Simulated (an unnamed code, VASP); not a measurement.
This is a calculation of CS2 for VASP 6.6.1.

Contents of INCAR:

```
SYSTEM = CS2
ALGO = Normal
EDIFF = 1E-6
ENCUT = 520
GGA = PE
ISIF = 2
ISMEAR = -1
LASPH = .True.
LCHARG = .True.
LELF = .True.
LREAL = .False.
LVHAR = .True.
LWAVE = .False.
NBANDS = 25
NELM = 80
PREC = Accurate
SIGMA = 0.05
```

File KPOINTS:

```
k-points
0
Gamma
  5 5 3
  0 0 0
```

POSCAR

```
CS2
1.0
    3.4999564800     -2.8745414400      0.0000000000
    3.4999564800      2.8745414400      0.0000000000
    0.0000000000      0.0000000000      9.8512570000
S C
4 2
Direct
    0.1815210000      0.8184790000      0.8868670000
    0.3184790000      0.6815210000      0.3868670000
    0.6815210000      0.3184790000      0.6131330000
    0.8184790000      0.1815210000      0.1131330000
    0.5000000000      0.5000000000      0.5000000000
    0.0000000000      0.0000000000      0.0000000000
```

Potentials or basis: VASP PAW PBE potentials, release 64 (S, C).

Run with:

```sh
$ cat potpaw_PBE.64/S/POTCAR potpaw_PBE.64/C/POTCAR > POTCAR
$ mpirun -np 1 vasp_std > vasp.out
```

**Question.** Set up the same calculation for the unnamed code. Potentials there: unnamed-code PAW.

**Answer.** As run (the cutoff follows the program's own potentials):

The input input.yaml:

```yaml
crystal:
  lattice:
    - [3.49995648, -2.87454144, 0.0]
    - [3.49995648, 2.87454144, 0.0]
    - [0.0, 0.0, 9.851257]
  atoms:
    - { symbol: S, position: [0.181521, 0.818479, 0.886867] }
    - { symbol: S, position: [0.318479, 0.681521, 0.386867] }
    - { symbol: S, position: [0.681521, 0.318479, 0.613133] }
    - { symbol: S, position: [0.818479, 0.181521, 0.113133] }
    - { symbol: C, position: [0.5, 0.5, 0.5] }
    - { symbol: C, position: [0.0, 0.0, 0.0] }
hamiltonian:
  xc: pbe
  pseudopotentials: { kind: paw }
kpoints:
  mp_grid: { grid: [5, 5, 3] }
scf:
  occupations: { method: fermi_dirac, width: 0.05 }
output:
  forces: true
  stress: true
  eigenvalues: true
```

Potentials or basis: unnamed-code PAW.

Launch:

```bash
$ dft run input.yaml --threads 2 --pin off --max-ram 5632MiB --backend cpu --events-out ev --progress --plain --runs-dir out
```

Both were run:

|  | VASP | unnamed code | unnamed code less VASP |
| --- | --- | --- | --- |
| gap on the k mesh at the Fermi level (eV) | 3.51 | 3.49 | -0.018 |
| least direct gap on the mesh (eV) | 3.51 | 3.49 | -0.018 |
| pressure (GPa) | 2.8 | 3.4 | +0.55 |
| traceless stress, the component that is largest in VASP (GPa) | -2.73 | -3.25 | -0.516 |
| rms of the force components (eV/Å) | 0.781 | 0.927 | +0.1462 |

Atom by atom the forces differ by 0.146 eV/Å (rms over components). The functional is the same, so the differences come from potentials, cutoffs and numerics.

Noted on the unnamed code's run: odd divisions of the mesh miss points on the zone boundary, where band edges often lie, so the gap on the mesh can be too wide.

Time and hardware:

- unnamed code: 3 s of wall time on 2 threads of an Arm Neoverse V1, started by `dft run input.yaml --threads 2 --pin off --max-ram 5632MiB --backend cpu --events-out ev --progress --plain --runs-dir out`.

Each time is that of a single run on a host shared with other jobs, which can slow it. A run may also have computed things that aren't shown. The unnamed code was a development build.
